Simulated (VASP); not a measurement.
# GdN (Fm-3m) in VASP: single point with PBEsol+U

Aim: the single point of GdN with PBEsol+U.

Program: VASP 6.6.1. These are calculated values, not measurements. Logs are shortened: lines on timing, memory, paths and dates and some standing lists are left out, and cuts for length are marked.

## 1. The cell of the first run

Symmetry: Fm-3m, No. 225, cubic system. Conventional cell: a = 4.999 Å, b = 4.999 Å, c = 4.999 Å, α = 90.00°, β = 90.00°, γ = 90.00°. Within 3.3 Å of Gd (site symmetry m-3m) lie 6 N at 2.50 Å. Within 3.3 Å of N (site symmetry m-3m) lie 6 Gd at 2.50 Å.

## 2. Single point, PBEsol+U, collinear spin

The input, INCAR:

```
SYSTEM = GdN
PREC = Accurate
ENCUT = 600
EDIFF = 1E-6
ISMEAR = 0
SIGMA = 0.05
LREAL = .FALSE.
LASPH = .TRUE.
NELM = 200
ALGO = Normal
ISIF = 2
LWAVE = .FALSE.
LCHARG = .FALSE.
ISPIN = 2
MAGMOM = 3.27 -0.07
LORBIT = 11
LMAXMIX = 6
LDAU = .TRUE.
LDAUTYPE = 1
LDAUL = 3 -1
LDAUU = 7 0
LDAUJ = 0.9 0
LDAUPRINT = 1
GGA = PS
NBANDS = 22
GGA_COMPAT = .FALSE.
```

The input, KPOINTS:

```
Automatic mesh
0
G
  7 7 7
  0 0 0
```

The input, POSCAR:

```
GdN
1.0
    0.0000000000      2.4994985700      2.4994985700
    2.4994985700      0.0000000000      2.4994985700
    2.4994985700      2.4994985700      0.0000000000
Gd N
1 1
Direct
    0.5000000000      0.5000000000      0.5000000000
    0.0000000000      0.0000000000      0.0000000000
```

Potentials or basis: VASP PAW PBE potentials, release 64 (Gd, N).

Launch:

```
> cat potpaw_PBE.64/Gd/POTCAR potpaw_PBE.64/N/POTCAR > POTCAR
> mpirun -np 1 vasp_std > vasp.out
```

OUTCAR:

```text
SYSTEM = GdN
   PREC = Accurate
   ENCUT = 600
   EDIFF = 1E-6
   ISMEAR = 0
   LREAL = .FALSE.
   LASPH = .TRUE.
   NELM = 200
   ISIF = 2
   ISPIN = 2
   LORBIT = 11
   GGA = PS

 ion  position               nearest neighbor table
   1  0.500  0.500  0.500-   2 2.50   2 2.50   2 2.50   2 2.50   2 2.50   2 2.50
   2  0.000  0.000  0.000-   1 2.50   1 2.50   1 2.50   1 2.50   1 2.50   1 2.50

  LATTYP: Found a face centered cubic cell.
 ALAT       =     4.9989971400

  Lattice vectors:

 A1 = (   0.0000000000,   2.4994985700,   2.4994985700)
 A2 = (   2.4994985700,   0.0000000000,   2.4994985700)
 A3 = (   2.4994985700,   2.4994985700,   0.0000000000)

Analysis of symmetry for initial positions (statically):
=====================================================================
 Subroutine PRICEL returns:
 Original cell was already a primitive cell.

 Routine SETGRP: Setting up the symmetry group for a
 face centered cubic supercell.

 Subroutine GETGRP returns: Found 48 space group operations
 (whereof 48 operations were pure point group operations)
 out of a pool of 48 trial point group operations.

The static configuration has the point symmetry O_h .

Analysis of symmetry for dynamics (positions and initial velocities):
=====================================================================
 Subroutine PRICEL returns:
 Original cell was already a primitive cell.

 Routine SETGRP: Setting up the symmetry group for a
 face centered cubic supercell.

 Subroutine GETGRP returns: Found 48 space group operations
 (whereof 48 operations were pure point group operations)
 out of a pool of 48 trial point group operations.

The dynamic configuration has the point symmetry O_h .

Analysis of structural, dynamic, and magnetic symmetry:
=====================================================================
 Subroutine PRICEL returns:
[... 182 lines left out ...]
  o =  0.9903  v =  0.0000 -0.0000 -0.0000 -0.0000 -0.7906  0.0025 -0.6124  0.0000  0.0000  0.0000  0.0000  0.0000  0.0000  0.0000      0.0000  0.0000  0.0000  0.0000  0.0000  0.0000  0.0000  0.0000  0.0000  0.0000  0.0000  0.0000  0.0000  0.0000
  o =  0.9923  v = -0.7906  0.0000 -0.6124 -0.0000  0.0000 -0.0000 -0.0000  0.0000  0.0000  0.0000  0.0000  0.0000  0.0000  0.0000      0.0000  0.0000  0.0000  0.0000  0.0000  0.0000  0.0000  0.0000  0.0000  0.0000  0.0000  0.0000  0.0000  0.0000
  o =  0.9923  v =  0.0000 -0.0000 -0.0000  0.0148 -0.6123  0.0000  0.7905  0.0000  0.0000  0.0000  0.0000  0.0000  0.0000  0.0000      0.0000  0.0000  0.0000  0.0000  0.0000  0.0000  0.0000  0.0000  0.0000  0.0000  0.0000  0.0000  0.0000  0.0000
  o =  0.9923  v =  0.0000  0.0000  0.0000 -0.9999 -0.0091 -0.0000  0.0117  0.0000  0.0000  0.0000  0.0000  0.0000  0.0000  0.0000      0.0000  0.0000  0.0000  0.0000  0.0000  0.0000  0.0000  0.0000  0.0000  0.0000  0.0000  0.0000  0.0000  0.0000

 number of electron      23.0000005 magnetization       6.9996107

 Free energy of the ion-electron system (eV)
  ---------------------------------------------------
  ext. energy  EPLUGINS =         0.00000000
  ---------------------------------------------------
  free energy    TOTEN  =       -23.63000660 eV

  energy without entropy =      -23.62955572  energy(sigma->0) =      -23.62978116

 E-fermi :   3.4293     XC(G=0): -11.7556

 val. band max:        3.4019678090   @ k =   0.1429   0.1429   0.0000
 cond. band min:       3.7907714929   @ k =   0.0000   0.0000   0.0000
 fundamental gap:      0.3888036839
 Fermi energy:         3.4292957521

 spin component 1

 k-point     1 :       0.0000    0.0000    0.0000
  band No.  band energies     occupation
      1     -40.0650      1.00000
      2     -17.0679      1.00000
      3     -17.0679      1.00000
      4     -17.0678      1.00000
      5      -9.1925      1.00000
      6      -2.6696      1.00000
[... 489 lines left out ...]
     21      14.9406      0.00000
     22      16.3162      0.00000
 Fermi energy:         3.4292957521

 spin component 2

 k-point     1 :       0.0000    0.0000    0.0000
  band No.  band energies     occupation
      1     -36.9527      1.00000
      2     -14.7987      1.00000
      3     -14.7987      1.00000
      4     -14.7987      1.00000
      5      -9.2376      1.00000
      6       3.2158      1.00000
[... 489 lines left out ...]
     21      15.7796      0.00000
     22      17.4954      0.00000

------------------------ aborting loop because EDIFF is reached ----------------------------------------

  FORCE on cell =-STRESS in cart. coord.  units (eV):
  Direction    XX          YY          ZZ          XY          YZ          ZX
  --------------------------------------------------------------------------------------
  -------------------------------------------------------------------------------------
  Total       -0.8377061     -0.8377061     -0.8377061     -0.0000000      0.0000000     -0.0000000
  in kB      -42.9747721    -42.9747721    -42.9747721     -0.0000000      0.0000000     -0.0000000
  external PRESSURE =     -42.9747721 kB  Pullay stress =       0.0000000 kB

 VOLUME and BASIS-vectors are now :
 -----------------------------------------------------------------------------
  energy-cutoff  :      600.00
  volume of cell :       31.23
      direct lattice vectors                 reciprocal lattice vectors
     0.000000000  2.499498570  2.499498570    -0.200040122  0.200040122  0.200040122
     2.499498570  0.000000000  2.499498570     0.200040122 -0.200040122  0.200040122
     2.499498570  2.499498570  0.000000000     0.200040122  0.200040122 -0.200040122

 POSITION                                       TOTAL-FORCE (eV/Angst)
 -----------------------------------------------------------------------------------
      2.49950      2.49950      2.49950        -0.000000     -0.000000      0.000000
      0.00000      0.00000      0.00000         0.000000      0.000000     -0.000000
 -----------------------------------------------------------------------------------
    total drift:                                0.000000      0.000000      0.000000

  FREE ENERGIE OF THE ION-ELECTRON SYSTEM (eV)
  ---------------------------------------------------
  free  energy   TOTEN  =       -23.6300065963 eV

  energy  without entropy=      -23.6295557168  energy(sigma->0) =      -23.62978116

 total charge

# of ion       s       p       d       f       tot
--------------------------------------------------
    1        2.033   5.647   0.543   6.970  15.193
    2        1.239   2.359   0.000   0.000   3.598
--------------------------------------------------
tot          3.272   8.006   0.543   6.970  18.791

 magnetization (x)

# of ion       s       p       d       f       tot
--------------------------------------------------
    1       -0.004  -0.075   0.072   6.892   6.884
    2       -0.009  -0.109   0.000   0.000  -0.119
--------------------------------------------------
tot         -0.014  -0.185   0.072   6.892   6.765
```

Wall time 68 s (1 thread of Intel Xeon 8481C, shared host); peak memory 0.2 GiB.

What came out:

```
Free energy                                           : -23.6300 eV
Pressure                                              : -4.3 GPa
Band gap on the k mesh                                : zero (filled and empty bands overlap)
Net moment                                            : 7.00 μB per cell
Site moments                                          : Gd +6.88; N -0.12 μB
Valence electrons inside the program's atomic spheres : Gd 15.19; N 3.60
```

Levels at points of the mesh, in eV from the Fermi level:
Spin up:
```
           k point  band 13  band 14  band 15  band 16  band 17  band 18
(0.00, 0.00, 0.00)     0.36     0.36     0.36     2.72     2.72     2.72
```
Spin down:
| k point | band 6 | band 7 | band 8 | band 9 | band 10 | band 11 |
| --- | --- | --- | --- | --- | --- | --- |
| (0.00, 0.00, 0.00) | -0.21 | -0.21 | -0.21 | 3.52 | 3.52 | 3.52 |

Eigenvalues of the final occupation matrices:
```tsv
site	spin	trace	eigenvalues
site 1 f	1	6.94	0.99 0.99 0.99 0.99 0.99 0.99 0.99
site 1 f	2	0.04	0.00 0.00 0.00 0.00 0.01 0.01 0.01
```

Caveat: the cell stands under tension; the PAW data sets were made with another functional, which shifts forces and pressure a little; spin-orbit coupling is left out, which moves the levels of the heavy elements; a cell with one magnetic atom can't hold antiferromagnetic order, which such compounds often take.

The gap in the log of VASP goes by the Fermi energy; the results here count the filled bands.